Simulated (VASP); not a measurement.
Wanted: the native input for a VASP 6.6.1 run.

* Task: single point
* Functional: PBE
* Potentials or basis: VASP PAW PBE potentials, release 64 (Ba_sv, C)
* Cutoff: 520 eV
* k mesh: 6 × 6 × 6
* Occupations: gaussian, width 0.1 eV
* Spin: no spin polarisation
* Dipole correction: no
* Further INCAR settings: ALGO = Normal; EDIFF = 1e-06; NBANDS = 43

The structure of Ba2C3 lies in POSCAR:

```
Ba2C3
1.0
    3.0490770048      1.7603854295      6.7271516740
   -3.0490770048      1.7603854295      6.7271516740
    0.0000000000     -3.5207708590      6.7271516740
Ba C
4 6
Direct
    0.3925647730      0.3925647730      0.3925647730
    0.1074352270      0.1074352270      0.1074352270
    0.6074352270      0.6074352270      0.6074352270
    0.8925647730      0.8925647730      0.8925647730
    0.3895631888      0.1104368112      0.2500000000
    0.2500000000      0.3895631888      0.1104368112
    0.1104368112      0.2500000000      0.3895631888
    0.6104368112      0.8895631888      0.7500000000
    0.7500000000      0.6104368112      0.8895631888
    0.8895631888      0.7500000000      0.6104368112
```

The input as run:

INCAR

```
PREC = Accurate
ENCUT = 520
EDIFF = 1E-6
ISMEAR = 0
SIGMA = 0.1
LREAL = F
LASPH = T
NELM = 60
ALGO = Normal
ISIF = 2
LWAVE = F
LCHARG = F
GGA = PE
NBANDS = 43
```

KPOINTS

```
Automatic mesh
0
Gamma
  6 6 6
```

Potentials or basis: VASP PAW PBE potentials, release 64 (Ba_sv, C).

Run with:

```bash
$ cat potpaw_PBE.64/Ba_sv/POTCAR potpaw_PBE.64/C/POTCAR > POTCAR
$ mpirun -np 1 vasp_std > vasp.out
```

It gave:

```
Pressure               : 1.0 GPa
Largest force          : 0.040 eV/Å
Band gap on the k mesh : zero (bands 32 and 33 overlap by 0.21 eV)
```

Caveat: spin-orbit coupling is left out, which moves the levels of the heavy elements.

Wall time 4.4 min on 1 thread of AMD EPYC 9R45 96-Core Processor (Zen 5), with other jobs on the host, peak memory 0.51 GiB.
